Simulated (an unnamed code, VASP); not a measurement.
**One calculation of CdC4, two programs**

```
Cd C
1.0
     4.01163    0.00000    0.00000
     0.00000    4.01163    0.00000
     0.00000    0.00000    4.01163
Cd C
1 4
Direct
  0.50000 0.50000 0.50000
  0.50000 0.00000 0.00000
  0.00000 0.50000 0.00000
  0.00000 0.00000 0.50000
  0.00000 0.00000 0.00000
```

Alike in both runs: task single point; functional PBE; k mesh 4 × 4 × 4; occupations gaussian, width 0.1 eV; no spin polarisation.

|  | VASP | unnamed code |
| --- | --- | --- |
| version | VASP 6.6.1 | unnamed code |
| potentials or method | VASP PAW PBE potentials, release 64 (Cd, C) | scalar-relativistic, plane waves, PAW |
| plane-wave cutoff (eV) | 520 | 420 |
| valence electrons in the cell | 28 | 36 |

The unnamed code gave:

| Property | Result |
| --- | --- |
| gap on the k mesh at the Fermi level (eV) | none |
| pressure (GPa) | -22.3 |

Q: Which values does VASP return?

A: gap on the k mesh at the Fermi level (eV): none; pressure (GPa): -22.1.

A gap of «none» marks a metal or a gap that the smearing closes. With one functional, cell and mesh, what is left measures potentials, basis and numerics. VASP's potentials hold 28 valence electrons a cell and the unnamed code's 36, so a difference there can come from the potentials and not from the codes.

The k mesh is coarse, so the values compare programs but aren't converged.

Time and hardware:

|  | VASP | unnamed code |
| --- | --- | --- |
| wall time | not given | 1.3 s |
| run on | 1 core | 1 thread |
| processor | Intel Xeon 6975P-C (Granite Rapids) | Arm Neoverse V1 |
| launch command | `mpirun -np 1 vasp_std > vasp.out` | `dft run input.yaml --threads 1 --pin off --max-ram 2048MiB --backend cpu --events-out ev --progress --plain --runs-dir out` |

Each time is that of a single run on a shared host, so it is rough. A run may also have computed things that aren't shown. The unnamed code was a development build. These times show the scale of the cost.
